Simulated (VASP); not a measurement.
Wanted: the native input for a VASP 6.6.1 run.

```yaml
Task: single point
Functional: r2SCAN
Potentials_or_basis: VASP PAW PBE potentials, release 64 (P, Al, Sb)
Cutoff: 520 eV
k_mesh: 8 × 8 × 8
Occupations: gaussian, width 0.01 eV
Spin: no spin polarisation
Dipole_correction: no
Further_INCAR_settings: ALGO = Normal; EDIFF = 1e-06; NBANDS = 21
```

The system is Al3SbP2.

```
CELL_PARAMETERS angstrom
-1.97642 1.97642 8.38170
1.97642 -1.97642 8.38170
1.97642 1.97642 -8.38170
ATOMIC_POSITIONS crystal
P 0.17333 0.17333 0.00000
P 0.82667 0.82667 0.00000
Al 0.75000 0.25000 0.50000
Al 0.40375 0.90375 0.50000
Al 0.09625 0.59625 0.50000
Sb 0.50000 0.50000 0.00000
```

These files were run (other wordings do the same):

POSCAR

```
Al3SbP2
1.0
   -1.9764203051      1.9764203051      8.3817012950
    1.9764203051     -1.9764203051      8.3817012950
    1.9764203051      1.9764203051     -8.3817012950
P Al Sb
2 3 1
Direct
    0.1733259240      0.1733259240      0.0000000000
    0.8266740760      0.8266740760      0.0000000000
    0.7500000000      0.2500000000      0.5000000000
    0.4037481006      0.9037481006      0.5000000000
    0.0962518994      0.5962518994      0.5000000000
    0.5000000000      0.5000000000      0.0000000000
```

INCAR.step1

```
PREC = Accurate
ENCUT = 520
ISMEAR = 0
SIGMA = 0.01
LREAL = False
LASPH = True
NELM = 100
NBANDS = 21
GGA = PE
ALGO = Normal
EDIFF = 1E-4
LWAVE = True
LCHARG = False
```

INCAR.step2

```
PREC = Accurate
ENCUT = 520
EDIFF = 1E-6
ISMEAR = 0
SIGMA = 0.01
LREAL = False
LASPH = True
NELM = 100
ALGO = Normal
ISIF = 2
LWAVE = False
LCHARG = True
METAGGA = R2SCAN
LMIXTAU = True
LELF = True
LVHAR = True
NBANDS = 21
ISTART = 1
```

KPOINTS

```
Automatic mesh
0
Gamma
  8 8 8
```

Potentials or basis: VASP PAW PBE potentials, release 64 (P, Al, Sb).

Run with:

```console
$ cat potpaw_PBE.64/P/POTCAR potpaw_PBE.64/Al/POTCAR potpaw_PBE.64/Sb/POTCAR > POTCAR
$ cp INCAR.step1 INCAR
$ mpirun -np 1 vasp_std > vasp.out
$ cp INCAR.step2 INCAR
$ mpirun -np 1 vasp_std > vasp.out
```

It gave:

```yaml
Pressure: 5.3 GPa
Largest_force: 0.158 eV/Å
Band_gap_on_the_k_mesh: 1.19 eV (least direct gap 1.46 eV)
```

Caveat: the cell stands under pressure; the PAW data sets were made with another functional, which shifts forces and pressure a little; spin-orbit coupling is left out, which moves the levels of the heavy elements.

Run time: 26 min on 1 thread of Intel(R) Xeon(R) 6975P-C (Granite Rapids), with other jobs on the host, peak memory 0.85 GiB.
